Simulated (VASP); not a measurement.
Here is a VASP 6.6.1 calculation.

The input INCAR:

```
  ALGO = Normal
  EDIFF = 1E-7
  ENCUT = 520
  GGA = PE
  ISIF = 2
  ISMEAR = 0
  LASPH = T
  LCHARG = F
  LREAL = Auto
  LWAVE = F
  NBANDS = 52
  NELECT = 74.0
  NELM = 60
  PREC = Accurate
  SIGMA = 0.05
```

Contents of KPOINTS:

```
k-points
0
Gamma
  2 2 2
```

File POSCAR:

```
CuSi16
1.0
    0.0000000000      5.4300000000      5.4300000000
    5.4300000000      0.0000000000      5.4300000000
    5.4300000000      5.4300000000      0.0000000000
Si Cu
16 1
Direct
   -0.0037952118     -0.0082103131     -0.0110957643
    0.1039435543      0.1149326888      0.1281531308
    0.0059784530     -0.0002650092      0.4961399632
    0.1317600368      0.1301279926      0.6144213628
    0.0076186924      0.4835356354      0.0034763352
    0.1307074586      0.6151673112      0.1242964088
    0.0047265193      0.5030605893      0.4970604052
    0.1341389503      0.6194177716      0.6242975138
    0.4749842541      0.0066835175      0.0085680479
    0.6155073665      0.1274081031      0.1234184162
    0.5064086556      0.0028254144      0.4960907919
    0.6197853591      0.1299542357      0.6283201657
    0.5052156538      0.5002257827     -0.0047521179
    0.6196934622      0.6239017495      0.1295645488
    0.5088469613      0.5025154696      0.5016086556
    0.6308219153      0.6302618785      0.6232278085
    0.8472174033      0.8572448435      0.8729768877
```

Potentials or basis: VASP PAW PBE potentials, release 64 (Si, Cu).

Command:

```bash
$ cat potpaw_PBE.64/Si/POTCAR potpaw_PBE.64/Cu/POTCAR > POTCAR
$ mpirun -np 1 vasp_std > vasp.out
```

Question: Estimate the largest force.

Answer: 0.059 eV/Å.

Forces on the atoms (eV/Å):
```
Si   0.004  0.016  0.002
Si   0.022 -0.023  0.018
Si  -0.017 -0.011  0.017
Si  -0.003  0.006 -0.003
Si  -0.002  0.019 -0.004
Si   0.008  0.009  0.003
Si  -0.001  0.014  0.000
Si  -0.010 -0.004  0.003
Si   0.032 -0.014 -0.012
Si  -0.010  0.008 -0.001
Si  -0.010  0.010 -0.008
Si  -0.003 -0.006 -0.009
Si   0.007  0.025  0.010
Si   0.007 -0.002 -0.023
Si  -0.010 -0.002  0.006
Si   0.003  0.010 -0.001
Cu  -0.019 -0.056  0.000
```

Caveat: the k points lie up to 0.50 Å⁻¹ apart; the cell carries a net charge on a neutralising background, which shifts energy and pressure.

Timing: the PBE single point behind this (17 atoms in its input) took 5.9 min on one MPI rank of Intel Xeon Platinum 8488C (Sapphire Rapids). The host was shared with other jobs.
